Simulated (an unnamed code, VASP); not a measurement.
Sn in VASP and in the unnamed code

```
CELL_PARAMETERS angstrom
-2.94559 2.94559 1.59243
2.94559 -2.94559 1.59243
2.94559 2.94559 -1.59243
ATOMIC_POSITIONS crystal
Sn 0.00000 0.00000 0.00000
Sn 0.75000 0.25000 0.50000
```

Alike in both runs: functional r2SCAN; k mesh 16 × 16 × 16; occupations fermi-dirac, width 0.15 eV; no spin polarisation.

The unnamed code relaxed the structure, and its values are those at the end. VASP's run is a single point on that final structure, the one shown.

|  | VASP | unnamed code |
| --- | --- | --- |
| version | VASP 6.6.1 | unnamed code |
| potentials or method | VASP PAW PBE potentials, release 64 (Sn_d) | scalar-relativistic, plane waves, PAW |
| plane-wave cutoff (eV) | 520 | 500 |
| valence electrons in the cell | 28 | 28 |

|  | VASP | unnamed code | unnamed code less VASP |
| --- | --- | --- | --- |
| gap on the k mesh at the Fermi level (eV) | none | none | - |
| pressure (GPa) | 0.0 | 0.0 | +0.03 |

VASP's potentials were made for PBE, not for r2SCAN. A gap of «none» marks a metal or a gap that the smearing closes.

Time and hardware:

- unnamed code: 153 s of wall time on 2 threads of an Arm Neoverse N1, started by `dft run input.yaml --threads 2 --pin off --max-ram 5120MiB --backend cpu --events-out ev --progress --plain --runs-dir out`.

Each run was timed once on a host shared with other jobs, which can slow it. The unnamed code's time covers its whole relaxation, of 4 steps. The unnamed code was a development build. These times show the scale of the cost.
